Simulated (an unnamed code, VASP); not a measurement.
# Ba in VASP and in the unnamed code

Contents of INCAR:

```
  ALGO = Fast
  EDIFF = 1E-6
  ENCUT = 520
  GGA = PS
  ISIF = 2
  ISMEAR = 0
  LASPH = True
  LCHARG = True
  LELF = True
  LREAL = False
  LVHAR = True
  LWAVE = False
  NBANDS = 17
  NELM = 100
  PREC = Accurate
  SIGMA = 0.15
```

The input KPOINTS:

```
k-points
0
Gamma
  9 9 14
```

POSCAR

```
Ba
1.0
    7.3855184824      0.0000000000      0.0000000000
   -3.6927592412      6.3960466258      0.0000000000
    0.0000000000      0.0000000000      3.5079657346
Ba
2
Direct
    0.3333333333      0.6666666667      0.5000000000
    0.6666666667      0.3333333333      0.5000000000
```

Input for the unnamed code:

```yaml
crystal:
  lattice:
    - [7.3855184824, 0.0, 0.0]
    - [-3.6927592412, 6.3960466258, 0.0]
    - [0.0, 0.0, 3.5079657346]
  atoms:
    - { symbol: Ba, position: [0.3333333333, 0.6666666667, 0.5] }
    - { symbol: Ba, position: [0.6666666667, 0.3333333333, 0.5] }
basis:
  ecutwfc: 420
kpoints:
  mp_grid: { grid: [9, 9, 14] }
hamiltonian:
  xc: pbesol
scf:
  occupations: { method: gaussian, width: 0.15 }
output:
  forces: true
  stress: true
  eigenvalues: true
```

Alike in both runs: task single point; functional PBEsol; k mesh 9 × 9 × 14; occupations gaussian, width 0.15 eV; no spin polarisation.

|  | VASP | unnamed code |
| --- | --- | --- |
| version | VASP 6.6.1 | unnamed code |
| potentials or method | VASP PAW PBE potentials, release 64 (Ba_sv) | scalar-relativistic, plane waves, PAW |
| plane-wave cutoff (eV) | 520 | 420 |
| valence electrons in the cell | 20 | 20 |

|  | VASP | unnamed code | unnamed code less VASP |
| --- | --- | --- | --- |
| gap on the k mesh at the Fermi level (eV) | none | none | - |
| pressure (GPa) | 0.3 | 0.2 | -0.10 |
| traceless stress, the component that is largest in VASP (GPa) | 2.49 | 2.37 | -0.121 |

VASP's potentials were made for PBE, not for PBEsol. A gap of «none» marks a metal or a gap that the smearing closes. With one functional, cell and mesh, what is left measures potentials, basis and numerics.

Neither program's run includes spin-orbit coupling.
